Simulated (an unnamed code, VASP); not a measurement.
## Mg2ZnO3: VASP beside the unnamed code

```
Mg Zn O
1.0
     2.99686    0.00000    0.00000
    -1.49843    2.59536    0.00000
     0.00000    0.00000    7.30669
Mg Zn O
2 1 3
Direct
  0.33333 0.66667 0.66632
  0.66667 0.33333 0.33368
  0.00000 0.00000 0.00000
  0.33333 0.66667 0.17119
  0.66667 0.33333 0.82881
  0.00000 0.00000 0.50000
```

Alike in both runs: functional PBEsol; k mesh 12 × 12 × 4; occupations gaussian, width 0.02 eV; no spin polarisation.

The unnamed code relaxed the structure, and its values are those at the end. VASP's run is a single point on that final structure, the one shown.

|  | VASP | unnamed code |
| --- | --- | --- |
| version | VASP 6.6.1 | unnamed code |
| potentials or method | VASP PAW PBE potentials, release 64 (Mg, Zn, O) | scalar-relativistic, plane waves, PAW |
| plane-wave cutoff (eV) | 520 | 420 |
| valence electrons in the cell | 34 | 50 |

```tsv
	VASP	unnamed code	unnamed code less VASP
gap on the k mesh at the Fermi level (eV)	3.04	3.06	+0.017
least direct gap on the mesh (eV)	3.13	3.14	+0.016
pressure (GPa)	0.1	0.0	-0.06
rms of the force components (eV/Å)	0.025	0.000	-0.0246
```

VASP's potentials were made for PBE, not for PBEsol. VASP's potentials hold 34 valence electrons a cell and the unnamed code's 50, so a difference there can come from the potentials and not from the codes.

Time and hardware:

|  | VASP | unnamed code |
| --- | --- | --- |
| wall time | not given | 16 s |
| run on | 1 core | 4 threads |
| processor | Intel Xeon 6975P-C (Granite Rapids) | Arm Neoverse V2 |
| launch command | `mpirun -np 1 vasp_std > vasp.out` | `dft run input.yaml --threads 4 --pin off --max-ram 9216MiB --backend cpu --events-out ev --progress --plain --runs-dir out` |

Each run was timed once on a shared host, so it is rough. The unnamed code's time covers its whole relaxation, of 8 steps. The unnamed code was a development build.
